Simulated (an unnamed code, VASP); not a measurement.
SiC in VASP and in the unnamed code

```
CELL_PARAMETERS angstrom
2.93295 0.00000 0.00000
-1.46648 2.54001 0.00000
0.00000 0.00000 5.01065
ATOMIC_POSITIONS crystal
Si 0.33333 0.66667 0.00741
Si 0.66667 0.33333 0.50741
C 0.33333 0.66667 0.37759
C 0.66667 0.33333 0.87759
```

Alike in both runs: functional LDA; k mesh 12 × 12 × 6; occupations gaussian, width 0.05 eV; no spin polarisation.

The unnamed code relaxed the structure, and its values are those at the end. VASP's run is a single point on that final structure, the one shown.

```csv
,VASP,unnamed code
version,VASP 6.6.1,unnamed code
potentials or method,"VASP PAW LDA potentials, release 64 (Si, C), cutoff 520 eV","scalar-relativistic, plane waves, PAW"
valence electrons in the cell,16,16
```

|  | VASP | unnamed code | unnamed code less VASP |
| --- | --- | --- | --- |
| gap on the k mesh at the Fermi level (eV) | 1.57 | 1.59 | +0.019 |
| least direct gap on the mesh (eV) | 4.37 | 4.39 | +0.015 |
| pressure (GPa) | 23.2 | 22.8 | -0.41 |

LDA's correlation is that of Perdew and Zunger in VASP and of Perdew and Wang (1992) in the unnamed code. The unnamed code's warnings: stress scf threshold loose.

Cost of the runs:

- unnamed code: 38 s of wall time on 1 thread of an Arm Neoverse N1, started by `dft run input.yaml --threads 1 --pin off --max-ram 2048MiB --backend cpu --events-out ev --progress --plain --runs-dir out`.

Each run was timed once on a host shared with other jobs, which can slow it. The unnamed code's time covers its whole relaxation, of 4 steps. The unnamed code was a development build.
